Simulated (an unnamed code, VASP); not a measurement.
**TiSb: VASP beside the unnamed code**

```
CELL_PARAMETERS angstrom
4.08958 0.00000 0.00000
-2.04479 3.54168 0.00000
0.00000 0.00000 6.26258
ATOMIC_POSITIONS crystal
Ti 0.00000 0.00000 0.00000
Ti 0.00000 0.00000 0.50000
Sb 0.33333 0.66667 0.25000
Sb 0.66667 0.33333 0.75000
```

Change from the starting cell: volume scaled by 0.99, PAW files.

Alike in both runs: task electric field gradients; functional LDA; k mesh 12 × 12 × 7; occupations fermi-dirac, width 0.03 eV; no spin polarisation.

|  | VASP | unnamed code |
| --- | --- | --- |
| version | VASP 6.6.1 | unnamed code |
| potentials or method | VASP PAW LDA potentials, release 64 (Ti_sv, Sb) | PAW with the unnamed code's default frozen-core files, scalar-relativistic |
| plane-wave cutoff (eV) | 520 | 420 |
| valence electrons in the cell | 34 | 54 |

```csv
,VASP,unnamed code,unnamed code less VASP
pressure (GPa),-7.6,-7.8,-0.24
"traceless stress, the component that is largest in VASP (GPa)",-0.29,-0.32,-0.030
size of Vzz on the site where it differs most (V/Å²),52.6,55.9,+3.29
```

LDA's correlation is that of Perdew and Zunger in VASP and of Perdew and Wang (1992) in the unnamed code. VASP's potentials hold 34 valence electrons a cell and the unnamed code's 54, so a difference there can come from the potentials and not from the codes.

Neither program's run includes spin-orbit coupling.

How long it took:

- unnamed code: 11 s of wall time on 1 thread of an AMD EPYC 7R32 (Zen 2), started by `dft run input.yaml --threads 1 --pin off --max-ram 4096MiB --backend cpu --events-out ev --progress --plain --runs-dir out`.

Each run was timed once on a shared host, so it is rough. A time includes anything else that the run computed. The unnamed code was a development build.
